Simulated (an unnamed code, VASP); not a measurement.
Mg2O in VASP and in the unnamed code

```
Mg O
1.0
     4.51336    0.00000    0.00000
     0.00000    4.51336    0.00000
     0.00000    0.00000    4.84016
Mg O
4 2
Direct
  0.75019 0.25019 0.24564
  0.24981 0.74981 0.24564
  0.25019 0.24981 0.75436
  0.74981 0.75019 0.75436
  0.00000 0.00000 0.50000
  0.50000 0.50000 0.50000
```

Alike in both runs: functional PBE; k mesh 3 × 3 × 4; occupations gaussian, width 0.2 eV; no spin polarisation.

The unnamed code relaxed the structure, and its values are those at the end. VASP's run is a single point on that final structure, the one shown.

|  | VASP | unnamed code |
| --- | --- | --- |
| version | VASP 6.6.1 | unnamed code |
| potentials or method | VASP PAW PBE potentials, release 64 (Mg, O) | scalar-relativistic, plane waves, PAW |
| plane-wave cutoff (eV) | 600 | 420 |
| valence electrons in the cell | 20 | 52 |

|  | VASP | unnamed code | unnamed code less VASP |
| --- | --- | --- | --- |
| gap on the k mesh at the Fermi level (eV) | none | none | - |
| pressure (GPa) | -0.5 | -0.1 | +0.36 |
| rms of the force components (eV/Å) | 0.009 | 0.003 | -0.0051 |

A gap of «none» marks a metal or a gap that the smearing closes. VASP's potentials hold 20 valence electrons a cell and the unnamed code's 52, so a difference there can come from the potentials and not from the codes.

The k mesh is coarse, so the values compare programs but aren't converged.

Run times:

- unnamed code: 127 s of wall time on 1 thread of an Intel Xeon at 2.5 GHz (Skylake/Cascade Lake), started by `dft run input.yaml --threads 1 --pin off --max-ram 2560MiB --backend cpu --events-out ev --progress --plain --runs-dir out`.

Each run was timed once on a host shared with other jobs, which can slow it. The unnamed code's time covers its whole relaxation, of 17 steps. The unnamed code was a development build. These times show the scale of the cost.
